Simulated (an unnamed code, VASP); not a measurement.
## One calculation of Ga2Sb2CO, two programs

The input INCAR:

```
PREC = Accurate ; ENCUT = 520
EDIFF = 1E-6 ; ISMEAR = 0
SIGMA = 0.1 ; LREAL = F
LASPH = T ; NELM = 120
ALGO = Normal ; ISIF = 2
LWAVE = F ; LCHARG = T
LDIPOL = T ; IDIPOL = 3
DIPOL = 0.5 0.5 0.352 ; GGA = PE
IVDW = 12 ; LELF = T
LVHAR = T ; LVACPOTAV = T
NBANDS = 42 ; GGA_COMPAT = F
NELMDL = -8
```

KPOINTS

```
Automatic mesh
0
Gamma
  6 6 1
```

File POSCAR:

```
Ga2Sb2CO
1.0
    4.3343814647      0.0000000000      0.0000000000
   -2.1671907324      3.7536844581      0.0000000000
    0.0000000000      0.0000000000     23.6197422994
Sb Ga O C
2 2 1 1
Direct
    0.0000000000      0.0000000000      0.1693498578
    0.3333333333      0.6666666667      0.3259656336
    0.3333333333      0.6666666667      0.2068080104
    0.6666666667      0.3333333333      0.3585874135
    1.5555555556      0.7777777778      0.5025347927
    1.5555555556      0.7777777778      0.5512228768
```

Input for the unnamed code:

```yaml
crystal:
  lattice:
    - [4.3343814647, 0.0, 0.0]
    - [-2.1671907324, 3.7536844581, 0.0]
    - [0.0, 0.0, 23.6197422994]
  atoms:
    - { symbol: Sb, position: [0.0, 0.0, 0.1693498578] }
    - { symbol: Ga, position: [0.3333333333, 0.6666666667, 0.2068080104] }
    - { symbol: Sb, position: [0.3333333333, 0.6666666667, 0.3259656336] }
    - { symbol: Ga, position: [0.6666666667, 0.3333333333, 0.3585874135] }
    - { symbol: O, position: [1.5555555556, 0.7777777778, 0.5025347927] }
    - { symbol: C, position: [1.5555555556, 0.7777777778, 0.5512228768] }
basis:
  ecutwfc: 420
kpoints:
  mp_grid: { grid: [6, 6, 1] }
hamiltonian:
  xc: pbe
  pseudopotentials: { kind: paw, paw: { folder: soft_1 } }
  dispersion: d3bj
scf:
  occupations: { method: gaussian, width: 0.1 }
output:
  forces: true
  eigenvalues: true
efield:
  axis: 3
  dipole_correction: true
  ramp_width: 0.04
```

Alike in both runs: task single point; functional PBE; dispersion D3(BJ); k mesh 6 × 6 × 1; occupations gaussian, width 0.1 eV; no spin polarisation.

```csv
,VASP,unnamed code
version,VASP 6.6.1,unnamed code
potentials or method,"VASP PAW PBE potentials, release 64 (Sb_d_GW, Ga_d, O, C)","scalar-relativistic, plane waves, PAW"
plane-wave cutoff (eV),520,420
valence electrons in the cell,66,66
```

|  | VASP | unnamed code | unnamed code less VASP |
| --- | --- | --- | --- |
| gap on the k mesh at the Fermi level (eV) | 0.03 | 0.03 | +0.001 |
| least direct gap on the mesh (eV) | 0.15 | 0.16 | +0.004 |
| rms of the force components (eV/Å) | 0.236 | 0.504 | +0.2680 |

One of these differences is far larger than is usual between the two programs; its cause wasn't traced.

Neither program's run includes spin-orbit coupling. Noted on VASP's run: the standard files for N, O and F lose accuracy on very short bonds.

Cost of the runs:

|  | unnamed code | VASP |
| --- | --- | --- |
| wall time | 24 s | not given |
| run on | 1 thread | 1 core |
| processor | Arm Neoverse V1 | Intel Xeon Platinum 8488C (Sapphire Rapids) |
| launch command | `dft run input.yaml --threads 1 --pin off --max-ram 3072MiB --backend cpu --events-out ev --progress --plain --runs-dir out` | `mpirun -np 1 vasp_std > vasp.out` |

Each time is that of a single run on a host shared with other jobs, which can slow it. A run may also have computed things that aren't shown. The unnamed code was a development build. These times show the scale of the cost.
